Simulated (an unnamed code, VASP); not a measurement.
## AlN in VASP and in the unnamed code

INCAR

```
SYSTEM = AlN
PREC = Accurate ; ENCUT = 520
EDIFF = 1E-6 ; ISMEAR = 0
SIGMA = 0.05 ; LREAL = .False.
LASPH = .True. ; NELM = 80
ALGO = Normal ; ISIF = 2
LWAVE = .False. ; LCHARG = .False.
GGA = PE ; NBANDS = 26
```

The input KPOINTS:

```
Automatic mesh
0
Gamma
  8 8 3
  0 0 0
```

File POSCAR:

```
AlN
1.0
   -3.1302395629      0.0000000000      0.0000000000
   -1.5651197814     -2.7108669814      0.0000000000
   -0.9390718689      0.0000000000     10.0359593112
Al N
4 4
Direct
    0.0619490257      0.3333333333      0.9046143587
    0.2119490257      0.3333333333      0.4046143587
    0.6202823591      0.6666666667      0.1546143587
    0.4702823591      0.6666666667      0.6546143587
    0.3047176409      0.3333333333      0.0953856413
    0.1547176409      0.3333333333      0.5953856413
    0.5630509743      0.6666666667      0.3453856413
    0.4130509743      0.6666666667      0.8453856413
```

Input for the unnamed code:

```yaml
crystal:
  lattice:
    - [-3.1302395629, 0.0, 0.0]
    - [-1.5651197814, -2.7108669814, 0.0]
    - [-0.9390718689, 0.0, 10.0359593112]
  atoms:
    - { symbol: Al, position: [0.0619490257, 0.3333333333, 0.9046143587] }
    - { symbol: Al, position: [0.2119490257, 0.3333333333, 0.4046143587] }
    - { symbol: Al, position: [0.6202823591, 0.6666666667, 0.1546143587] }
    - { symbol: Al, position: [0.4702823591, 0.6666666667, 0.6546143587] }
    - { symbol: "N", position: [0.3047176409, 0.3333333333, 0.0953856413] }
    - { symbol: "N", position: [0.1547176409, 0.3333333333, 0.5953856413] }
    - { symbol: "N", position: [0.5630509743, 0.6666666667, 0.3453856413] }
    - { symbol: "N", position: [0.4130509743, 0.6666666667, 0.8453856413] }
basis:
  ecutwfc: 420
kpoints:
  mp_grid: { grid: [8, 8, 3] }
hamiltonian:
  xc: pbe
scf:
  occupations: { method: gaussian, width: 0.05 }
output:
  forces: true
  stress: true
  eigenvalues: true
```

Alike in both runs: task single point; functional PBE; k mesh 8 × 8 × 3; occupations gaussian, width 0.05 eV; no spin polarisation.

|  | VASP | unnamed code |
| --- | --- | --- |
| version | VASP 6.6.1 | unnamed code |
| potentials or method | VASP PAW PBE potentials, release 64 (Al, N) | scalar-relativistic, plane waves, PAW |
| plane-wave cutoff (eV) | 520 | 420 |
| valence electrons in the cell | 32 | 32 |

```csv
,VASP,unnamed code,unnamed code less VASP
gap on the k mesh at the Fermi level (eV),3.30,3.30,-0.006
least direct gap on the mesh (eV),3.30,3.30,-0.006
pressure (GPa),-1.2,-0.9,+0.27
"traceless stress, the component that is largest in VASP (GPa)",6.33,6.31,-0.027
rms of the force components (eV/Å),0.434,0.434,-0.0001
```

Atom by atom the forces differ by 0.003 eV/Å (rms over components).

Time and hardware:

|  | VASP | unnamed code |
| --- | --- | --- |
| wall time | not given | 3.6 s |
| run on | 1 core | 2 threads |
| processor | Intel Xeon 8259CL | Intel Xeon Platinum 8581C (Emerald Rapids) |
| launch command | `mpirun -np 1 vasp_std > vasp.out` | `dft run input.yaml --threads 2 --pin off --max-ram 5120MiB --backend cpu --events-out ev --progress --plain --runs-dir out` |

Each run was timed once on a host shared with other jobs, which can slow it. A run may also have computed things that aren't shown. The unnamed code was a development build.
